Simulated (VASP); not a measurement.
# W (P-1) in VASP: single point with PBE

Aim: the single point of W with PBE.

Everything below comes from runs of VASP 6.6.1. Logs are shortened: lines on timing, memory, paths and dates and some standing lists are left out, and cuts for length are marked.

## (1) The cell of the first run

The typed cell holds 2 atoms: a = 3.184 Å, b = 3.184 Å, c = 3.184 Å, α = 90.00°, β = 90.00°, γ = 90.00°.

## (2) Single point, PBE (atoms moved at random)

Input file INCAR:

```
PREC = Accurate ; ENCUT = 520
EDIFF = 1E-7 ; ISMEAR = 0
SIGMA = 0.15 ; LREAL = F
LASPH = T ; NELM = 80
ALGO = Fast ; ISIF = 2
LWAVE = F ; LCHARG = T
GGA = PE ; LELF = T
LVHAR = T ; NBANDS = 21
```

Input file KPOINTS:

```
regular mesh
0
Gamma
  10 10 10
```

Input file POSCAR:

```
W
1.0
    0.0000000000     -3.1835586448      0.0000000000
   -3.1835586448      0.0000000000      0.0000000000
    0.0000000000      0.0000000000     -3.1835586448
W
2
Direct
    0.4697606707      0.6319098296      0.5218912903
    0.0302393293     -0.1319098296     -0.0218912903
```

Potentials or basis: VASP PAW PBE potentials, release 64 (W_sv).

Launch:

```bash
$ cat potpaw_PBE.64/W_sv/POTCAR > POTCAR
$ mpirun -np 1 vasp_std > vasp.out
```

OUTCAR:

```text
PREC = Accurate
   ENCUT = 520
   EDIFF = 1E-7
   ISMEAR = 0
   LREAL = F
   LASPH = T
   NELM = 80
   ISIF = 2
   GGA = PE

 ion  position               nearest neighbor table
   1  0.470  0.632  0.522-   2 2.15   2 2.35   2 2.42   2 2.60   2 3.16   2 3.30   2 3.35   2 3.48

   2  0.030  0.868  0.978-   1 2.15   1 2.35   1 2.42   1 2.60   1 3.16   1 3.30   1 3.35   1 3.48

  LATTYP: Found a simple cubic cell.
 ALAT       =     3.1835586448

  Lattice vectors:

 A1 = (   0.0000000000,  -3.1835586448,   0.0000000000)
 A2 = (  -3.1835586448,   0.0000000000,   0.0000000000)
 A3 = (   0.0000000000,   0.0000000000,  -3.1835586448)

Analysis of symmetry for initial positions (statically):
=====================================================================
 Subroutine PRICEL returns:
 Original cell was already a primitive cell.

 Routine SETGRP: Setting up the symmetry group for a
 simple cubic supercell.

 Subroutine GETGRP returns: Found  2 space group operations
 (whereof  1 operations were pure point group operations)
 out of a pool of 48 trial point group operations.

The static configuration has the point symmetry C_1 .
 The point group associated with its full space group is S_2 .

Analysis of symmetry for dynamics (positions and initial velocities):
=====================================================================
 Subroutine PRICEL returns:
 Original cell was already a primitive cell.

 Routine SETGRP: Setting up the symmetry group for a
 simple cubic supercell.

 Subroutine GETGRP returns: Found  2 space group operations
 (whereof  1 operations were pure point group operations)
 out of a pool of 48 trial point group operations.

The dynamic configuration has the point symmetry C_1 .
 The point group associated with its full space group is S_2 .

 Subroutine INISYM returns: Found  2 space group operations
 (whereof  1 operations are pure point group operations),
 and found     1 'primitive' translations

----------------------------------------------------------------------------------------

                                     Primitive cell

  volume of cell :      32.2655

  direct lattice vectors                    reciprocal lattice vectors
     0.000000000 -3.183558645  0.000000000     0.000000000 -0.314113893  0.000000000
    -3.183558645  0.000000000  0.000000000    -0.314113893  0.000000000  0.000000000
     0.000000000  0.000000000 -3.183558645     0.000000000  0.000000000 -0.314113893

  length of vectors
     3.183558645  3.183558645  3.183558645     0.314113893  0.314113893  0.314113893

  position of ions in fractional coordinates (direct lattice)
     0.469760671  0.631909830  0.521891290
     0.030239329  0.868090170  0.978108710

  ion indices of the primitive-cell ions
   primitive index   ion index
                 1           1
                 2           2

----------------------------------------------------------------------------------------

 KPOINTS: regular mesh

Automatic generation of k-mesh.
 Grid dimensions read from file:
 generate k-points for:   10   10   10

 Generating k-lattice:

  Cartesian coordinates                     Fractional coordinates (reciprocal lattice)
     0.000000000 -0.031411389  0.000000000     0.100000000  0.000000000  0.000000000
    -0.031411389  0.000000000  0.000000000     0.000000000  0.100000000  0.000000000
     0.000000000  0.000000000 -0.031411389     0.000000000  0.000000000  0.100000000

  Length of vectors
     0.031411389  0.031411389  0.031411389

  Shift w.r.t. Gamma in fractional coordinates (k-lattice)
     0.000000000  0.000000000  0.000000000

 Subroutine IBZKPT returns following result:
 ===========================================

 Found    504 irreducible k-points:

 Following reciprocal coordinates:
            Coordinates               Weight
  0.000000  0.000000  0.000000      1.000000
  0.100000  0.000000  0.000000      2.000000
  0.000000  0.100000  0.000000      2.000000
  0.000000  0.000000  0.100000      2.000000
  0.200000  0.000000  0.000000      2.000000
  0.000000  0.200000  0.000000      2.000000
[... 16 lines left out ...]
  0.200000  0.100000  0.000000      2.000000
  0.000000  0.200000  0.100000      2.000000
 [... further k-points ...]
   k-points           NKPTS =    504   k-points in BZ     NKDIM =    504   number of bands    NBANDS=     21
   number of dos      NEDOS =    301   number of ions     NIONS =      2
   total plane-waves  NPLWV =  13824
   dimension x,y,z NGX =    24 NGY =   24 NGZ =   24
   dimension x,y,z NGXF=    48 NGYF=   48 NGZF=   48
   ions per type =               2
   NGX,Y,Z   is equivalent  to a cutoff of  12.53, 12.53, 12.53 a.u.
   NGXF,Y,Z  is equivalent  to a cutoff of  25.07, 25.07, 25.07 a.u.
 SYSTEM =  unknown system
   PREC   = accura    normal or accurate (medium, high low for compatibility)
   ISTART =      0    job   : 0-new  1-cont  2-samecut
   ICHARG =      2    charge: 1-file 2-atom 10-const
   ISPIN  =      1    spin polarized calculation?
   LNONCOLLINEAR =      F non collinear calculations
   LSORBIT =      F    spin-orbit coupling
   LASPH  =      T    aspherical Exc in radial PAW
   ENCUT  =  520.0 eV  38.22 Ry    6.18 a.u.   5.92  5.92  5.92*2*pi/ulx,y,z
   NELM   =     80;   NELMIN=  2; NELMDL= -5     # of ELM steps
   EDIFF  = 0.1E-06   stopping-criterion for ELM
   LREAL  =      F    real-space projection
   EDIFFG = 0.1E-05   stopping-criterion for IOM
   NSW    =      0    number of steps for IOM
   IBRION =     -1    ionic relax: 0-MD 1-quasi-New 2-CG
   NFREE  =      0    steps in history (QN), initial steepest desc. (CG)
   ISIF   =      2    stress and relaxation
   ISYM   =      2    0-nonsym 1-usesym 2-fastsym
   POTIM  = 0.5000    time-step for ionic-motion
   TEBEG  =    0.0;   TEEND  =   0.0 temperature during run
   PSTRESS=    0.0 pullay stress
   NELECT =      28.0000    total number of electrons
   NUPDOWN=      -1.0000    fix difference up-down
   EMIN   =  10.00;   EMAX   =-10.00  energy-range for DOS
   EFERMI =   0.00;   METHOD = LEGACY
   ISMEAR =     0;   SIGMA  =   0.15  broadening in eV -4-tet -1-fermi 0-gaus
   EFERMI_NEDOS =   21; number of points for ismear=-14 and -15
   IALGO  =     68    algorithm
   IMIX   =      4    mixing-type and parameters
     AMIX     =   0.40;   BMIX     =  1.00
     AMIX_MAG =   1.60;   BMIX_MAG =  1.00
  volume/ion in A,a.u.               =      16.13       108.87
  Fermi-wavevector in a.u.,A,eV,Ry     =   1.561522  2.950848 33.175760  2.438350
  Thomas-Fermi vector in A             =   2.664575
   LORBIT       =      0    0 simple, 1 ext, 2 COOP (PROOUT), +10 PAW based schemes
   GGA     = PE    functional components
   LHFCALC =     F    Hartree Fock is set to
   AEXX    =    0.0000 exact exchange contribution
   IVDW    =     0    specifies the selected vdW correction
   LEPSILON=     F    determine dielectric tensor
   LRPA    =     F    only Hartree local field effects (RPA)
 non-spin polarized calculation
 RMM-DIIS sequential band-by-band and
 Gauss-broadening in eV      SIGMA  =   0.15
  energy-cutoff  :      520.00
  volume of cell :       32.27
 maximum number of plane-waves:       912
   NGX = 11   NGY = 11   NGZ = 11

 number of electron      28.0000001 magnetization

 Free energy of the ion-electron system (eV)
  ---------------------------------------------------
  ext. energy  EPLUGINS =         0.00000000
  ---------------------------------------------------
  free energy    TOTEN  =       -21.76346963 eV

  energy without entropy =      -21.75228296  energy(sigma->0) =      -21.75787630

 E-fermi :  11.0059     XC(G=0): -13.2925

 val. band max:       11.0056709573   @ k =   0.4000   0.0000   0.4000
 cond. band min:      11.0119990861   @ k =   0.3000   0.2000   0.2000
 fundamental gap:      0.0063281288
 Fermi energy:        11.0058817259

 k-point     1 :       0.0000    0.0000    0.0000
  band No.  band energies     occupation
      1     -63.0988      2.00000
      2     -62.2919      2.00000
      3     -28.6503      2.00000
      4     -28.0445      2.00000
      5     -27.0083      2.00000
      6     -26.8752      2.00000
[... 13 lines left out ...]
     20      20.0638      0.00000
     21      20.6668      0.00000

 k-point     2 :       0.1000    0.0000    0.0000
  band No.  band energies     occupation
      1     -63.0845      2.00000
      2     -62.3055      2.00000
      3     -28.6355      2.00000
      4     -28.0275      2.00000
      5     -27.0315      2.00000
      6     -26.8584      2.00000
[... 13 lines left out ...]
     20      19.4780      0.00000
     21      21.8722      0.00000

 k-point     3 :       0.0000    0.1000    0.0000
  band No.  band energies     occupation
      1     -63.0971      2.00000
      2     -62.2920      2.00000
      3     -28.6471      2.00000
      4     -28.0398      2.00000
      5     -27.0550      2.00000
      6     -26.8670      2.00000
[... 13 lines left out ...]
     20      20.7461      0.00000
     21      20.9550      0.00000

 k-point     4 :       0.0000    0.0000    0.1000
  band No.  band energies     occupation
      1     -63.0822      2.00000
      2     -62.3079      2.00000
      3     -28.6419      2.00000
      4     -28.0298      2.00000
      5     -27.0060      2.00000
      6     -26.8821      2.00000
[... 13 lines left out ...]
     20      19.1858      0.00000
     21      21.9798      0.00000

 k-point     5 :       0.2000    0.0000    0.0000
  band No.  band energies     occupation
      1     -63.0445      2.00000
      2     -62.3438      2.00000
      3     -28.5961      2.00000
      4     -27.9693      2.00000
      5     -27.1166      2.00000
      6     -26.8016      2.00000
[... 13 lines left out ...]
     20      17.9068      0.00000
     21      23.5299      0.00000
[... 382 lines left out ...]
     20      20.1236      0.00000
     21      21.2021      0.00000

 k-point    22 :       0.0000   -0.1000    0.1000
  band No.  band energies     occupation
      1     -63.0807      2.00000
      2     -62.3079      2.00000
      3     -28.6429      2.00000
      4     -28.0249      2.00000
      5     -27.0196      2.00000
      6     -26.9067      2.00000
[... 13 lines left out ...]
     20      19.5385      0.00000
     21      22.0074      0.00000

 k-point    23 :       0.2000    0.1000    0.0000
  band No.  band energies     occupation
      1     -63.0432      2.00000
      2     -62.3435      2.00000
      3     -28.6012      2.00000
      4     -27.9697      2.00000
      5     -27.1088      2.00000
      6     -26.8456      2.00000
[... 13 lines left out ...]
     20      18.1177      0.00000
     21      22.7313      0.00000

 k-point    24 :       0.0000    0.2000    0.1000
  band No.  band energies     occupation
      1     -63.0762      2.00000
      2     -62.3085      2.00000
      3     -28.6274      2.00000
      4     -28.0204      2.00000
      5     -27.1523      2.00000
      6     -26.8702      2.00000
[... 13 lines left out ...]
     20      19.8823      0.00000
     21      21.8982      0.00000

 [... further k-points ...]

------------------------ aborting loop because EDIFF is reached ----------------------------------------

  FORCE on cell =-STRESS in cart. coord.  units (eV):
  Direction    XX          YY          ZZ          XY          YZ          ZX
  --------------------------------------------------------------------------------------
  -------------------------------------------------------------------------------------
  Total        2.2931550     18.0418138     18.7120415     -4.6116591     -3.3751264      3.6406324
  in kB      113.8689778    895.8848969    929.1657459   -228.9966965   -167.5953880    180.7793629
  external PRESSURE =     646.3065402 kB  Pullay stress =       0.0000000 kB

 VOLUME and BASIS-vectors are now :
 -----------------------------------------------------------------------------
  energy-cutoff  :      520.00
  volume of cell :       32.27
      direct lattice vectors                 reciprocal lattice vectors
     0.000000000 -3.183558645  0.000000000     0.000000000 -0.314113893  0.000000000
    -3.183558645  0.000000000  0.000000000    -0.314113893  0.000000000  0.000000000
     0.000000000  0.000000000 -3.183558645     0.000000000  0.000000000 -0.314113893

 POSITION                                       TOTAL-FORCE (eV/Angst)
 -----------------------------------------------------------------------------------
     -2.01172     -1.49551     -1.66147         7.905325     -6.219708      4.860855
     -2.76362     -0.09627     -3.11387        -7.905325      6.219708     -4.860855
 -----------------------------------------------------------------------------------
    total drift:                               -0.000000     -0.000000     -0.000000

  FREE ENERGIE OF THE ION-ELECTRON SYSTEM (eV)
  ---------------------------------------------------
  free  energy   TOTEN  =       -21.7634696344 eV

  energy  without entropy=      -21.7522829571  energy(sigma->0) =      -21.75787630
```

It took 2.9 min on 1 thread of Intel Xeon Platinum 8559C (Emerald Rapids), shared host; peak memory 0.36 GiB.

What came out:

* Free energy: -21.7635 eV
* Pressure: 64.6 GPa
* Largest force: 11.172 eV/Å
* Band gap on the k mesh: zero (bands 14 and 15 overlap by 2.03 eV)

Forces on the atoms (eV/Å):
```
W    7.905 -6.220  4.861
W   -7.905  6.220 -4.861
```

Levels at points of the mesh, in eV from the Fermi level:
| k point | band 12 | band 13 | band 14 | band 15 | band 16 | band 17 |
| --- | --- | --- | --- | --- | --- | --- |
| (0.00, 0.00, 0.00) | -3.44 | -2.49 | 0.97 | 1.12 | 1.32 | 1.77 |
| (0.50, 0.00, 0.00) | -4.27 | -2.03 | -1.92 | 0.94 | 3.01 | 3.97 |
| (0.00, 0.50, 0.00) | -3.38 | -1.98 | -1.43 | 0.16 | 1.81 | 2.05 |
| (0.00, 0.00, 0.50) | -4.48 | -1.84 | -1.76 | 1.11 | 2.68 | 4.14 |
| (0.50, 0.50, 0.00) | -3.29 | -0.78 | -0.52 | 1.62 | 3.65 | 3.90 |
| (0.00, 0.50, 0.50) | -3.16 | -0.89 | -0.57 | 1.77 | 3.33 | 4.02 |
| (0.50, 0.00, 0.50) | -1.51 | -0.27 | -0.09 | 0.61 | 0.97 | 1.33 |
| (0.50, 0.50, 0.50) | -2.75 | 0.24 | 0.45 | 2.16 | 2.71 | 3.23 |

Caveat: the cell differs from its parent crystal (atoms moved at random); the stress differs along the axes, from 11 to 93 GPa; spin-orbit coupling is left out, which moves the levels of the heavy elements; forces of over 1 eV/Å act on the atoms, so gaps and moduli don't describe the material at rest.
